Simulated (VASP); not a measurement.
# Fe (Cmmm) in VASP: single point with PBE

Aim: the single point of Fe with PBE.

All numbers are computed with VASP 6.6.1; they aren't measurements. Logs are shortened: lines on timing, memory, paths and dates and some standing lists are left out, and cuts for length are marked.

## 1. The cell of the first run

The structure is orthorhombic, space group Cmmm (No. 65). Conventional cell: a = 3.332 Å, b = 3.365 Å, c = 2.368 Å, α = 90.00°, β = 90.00°, γ = 90.00°. Within 3.1 Å of Fe (site symmetry mmm) lie 6 Fe at 2.37 Å.

This isn't the form of Fe at room conditions, which is bcc.

## 2. Single point, PBE, collinear spin, ferromagnetic start (xy shear strain of +1 %)

INCAR reads:

```
  ALGO = Normal
  EDIFF = 1E-6
  ENCUT = 520
  GGA = PE
  ISIF = 2
  ISMEAR = -1
  ISPIN = 2
  LASPH = True
  LCHARG = False
  LMAXMIX = 4
  LORBIT = 11
  LREAL = False
  LWAVE = False
  MAGMOM = 3
  NBANDS = 14
  NELM = 150
  PREC = Accurate
  SIGMA = 0.03
```

KPOINTS reads:

```
k-points
0
Gamma
  18 18 18
```

POSCAR reads:

```
Fe
1.0
    2.3678415350      0.0118392077      0.0000000000
    0.0118392077      2.3678415350      0.0000000000
    0.0000000000      0.0000000000      2.3678415350
Fe
1
Direct
    0.0000000000      0.0000000000      0.0000000000
```

Potentials or basis: VASP PAW PBE potentials, release 64 (Fe).

Command:

```sh
cat potpaw_PBE.64/Fe/POTCAR > POTCAR
mpirun -np 1 vasp_std > vasp.out
```

OUTCAR:

```text
EDIFF = 1E-6
   ENCUT = 520
   GGA = PE
   ISIF = 2
   ISMEAR = -1
   ISPIN = 2
   LASPH = True
   LORBIT = 11
   LREAL = False
   NELM = 150
   PREC = Accurate

 ion  position               nearest neighbor table
   1  0.000  0.000  0.000-

  LATTYP: Found a base centered orthorhombic cell.
 ALAT       =     3.3318904443
 B/A-ratio  =     1.0100502513
 C/A-ratio  =     0.7106600816

  Lattice vectors:

 A1 = (  -0.0118392077,  -2.3678415350,   0.0000000000)
 A2 = (   2.3678415350,   0.0118392077,   0.0000000000)
 A3 = (   0.0000000000,   0.0000000000,   2.3678415350)

Analysis of symmetry for initial positions (statically):
=====================================================================
 Subroutine PRICEL returns:
 Original cell was already a primitive cell.

 Routine SETGRP: Setting up the symmetry group for a
 base centered orthorhombic supercell.

 Subroutine GETGRP returns: Found  8 space group operations
 (whereof  8 operations were pure point group operations)
 out of a pool of  8 trial point group operations.

The static configuration has the point symmetry D_2h.

Analysis of symmetry for dynamics (positions and initial velocities):
=====================================================================
 Subroutine PRICEL returns:
 Original cell was already a primitive cell.

 Routine SETGRP: Setting up the symmetry group for a
 base centered orthorhombic supercell.

 Subroutine GETGRP returns: Found  8 space group operations
 (whereof  8 operations were pure point group operations)
 out of a pool of  8 trial point group operations.

The dynamic configuration has the point symmetry D_2h.

Analysis of structural, dynamic, and magnetic symmetry:
=====================================================================
 Subroutine PRICEL returns:
 Original cell was already a primitive cell.

 Routine SETGRP: Setting up the symmetry group for a
 base centered orthorhombic supercell.

 Subroutine GETGRP returns: Found  8 space group operations
 (whereof  8 operations were pure point group operations)
 out of a pool of  8 trial point group operations.

The overall configuration has the point symmetry D_2h.

 Subroutine INISYM returns: Found  8 space group operations
 (whereof  8 operations are pure point group operations),
 and found     1 'primitive' translations

----------------------------------------------------------------------------------------

                                     Primitive cell

  volume of cell :      13.2754

  direct lattice vectors                    reciprocal lattice vectors
[... 127 lines left out ...]
  ext. energy  EPLUGINS =         0.00000000
  ---------------------------------------------------
  free energy    TOTEN  =        -7.48817791 eV

  energy without entropy =       -7.48547449  energy(sigma->0) =       -7.48682620

 E-fermi :   4.6719     XC(G=0): -12.1574

 val. band max:        4.6707406532   @ k =   0.4444  -0.0000   0.3889
 cond. band min:       4.6740563164   @ k =  -0.3889   0.3889   0.2778
 fundamental gap:      0.0033156632
 Fermi energy:         4.6719451594

 spin component 1

 k-point     1 :       0.0000    0.0000    0.0000
  band No.  band energies     occupation
      1      -3.1396      1.00000
      2       0.7716      1.00000
      3       0.7724      1.00000
      4       4.0856      1.00000
      5       4.0884      1.00000
      6       4.0926      1.00000
      7      23.3416      0.00000
      8      23.3643      0.00000
      9      23.3908      0.00000
     10      27.2271      0.00000
     11      27.2281      0.00000
     12      31.6488      0.00000
     13      43.8198      0.00000
     14      44.0578      0.00000
[... 379 lines left out ...]
      3       1.5315      1.00000
      4       3.5323      1.00000
      5       3.5634      1.00000
      6       4.0957      1.00000
      7      15.8240      0.00000
      8      23.7253      0.00000
      9      25.3753      0.00000
     10      28.0193      0.00000
     11      30.7631      0.00000
     12      37.3340      0.00000
     13      38.9818      0.00000
     14      40.2833      0.00000

 [... further k-points ...]

 spin component 2

 k-point     1 :       0.0000    0.0000    0.0000
  band No.  band energies     occupation
      1      -2.8566      1.00000
      2       2.2388      1.00000
      3       2.2394      1.00000
      4       7.1087      0.00000
      5       7.1133      0.00000
      6       7.1185      0.00000
      7      23.9427      0.00000
      8      23.9789      0.00000
      9      24.0187      0.00000
     10      27.6502      0.00000
     11      27.6511      0.00000
     12      31.4965      0.00000
     13      44.2204      0.00000
     14      44.4667      0.00000
[... 379 lines left out ...]
      3       2.9455      1.00000
      4       6.4298      0.00000
      5       6.4794      0.00000
      6       7.1199      0.00000
      7      16.4872      0.00000
      8      24.3182      0.00000
      9      26.0778      0.00000
     10      28.2703      0.00000
     11      30.9510      0.00000
     12      37.8227      0.00000
     13      39.3136      0.00000
     14      40.9471      0.00000

 [... further k-points ...]

------------------------ aborting loop because EDIFF is reached ----------------------------------------

  FORCE on cell =-STRESS in cart. coord.  units (eV):
  Direction    XX          YY          ZZ          XY          YZ          ZX
  --------------------------------------------------------------------------------------
  -------------------------------------------------------------------------------------
  Total       -0.0326206     -0.0326206     -0.0331280      0.0508279      0.0000000      0.0000000
  in kB       -3.9369079     -3.9369079     -3.9981484      6.1343057      0.0000000      0.0000000
  external PRESSURE =      -3.9573214 kB  Pullay stress =       0.0000000 kB

 VOLUME and BASIS-vectors are now :
 -----------------------------------------------------------------------------
  energy-cutoff  :      520.00
  volume of cell :       13.28
      direct lattice vectors                 reciprocal lattice vectors
     2.367841535  0.011839208  0.000000000     0.422336117 -0.002111681  0.000000000
     0.011839208  2.367841535  0.000000000    -0.002111681  0.422336117  0.000000000
     0.000000000  0.000000000  2.367841535     0.000000000  0.000000000  0.422325559

 POSITION                                       TOTAL-FORCE (eV/Angst)
 -----------------------------------------------------------------------------------
      0.00000      0.00000      0.00000        -0.000000      0.000000      0.000000
 -----------------------------------------------------------------------------------
    total drift:                               -0.000000      0.000000      0.000000

  FREE ENERGIE OF THE ION-ELECTRON SYSTEM (eV)
  ---------------------------------------------------
  free  energy   TOTEN  =        -7.4881779080 eV

  energy  without entropy=       -7.4854744891  energy(sigma->0) =       -7.48682620

 total charge

# of ion       s       p       d       tot
------------------------------------------
    1        0.496   0.411   6.270   7.178

 magnetization (x)

# of ion       s       p       d       tot
------------------------------------------
    1        0.001  -0.012   2.367   2.357
```

Wall time 3.5 min (1 thread of Intel Xeon Platinum 8375C at 2.90GHz (Ice Lake), shared host); peak memory 0.33 GiB.

Results:

- Free energy: -7.4882 eV
- Pressure: -0.4 GPa
- Net moment: 2.37 μB per cell
- Site moments: Fe +2.36 μB
- Valence electrons inside the program's atomic spheres: Fe 7.18

Caveat: the cell differs from its parent crystal (xy shear strain of +1 %).
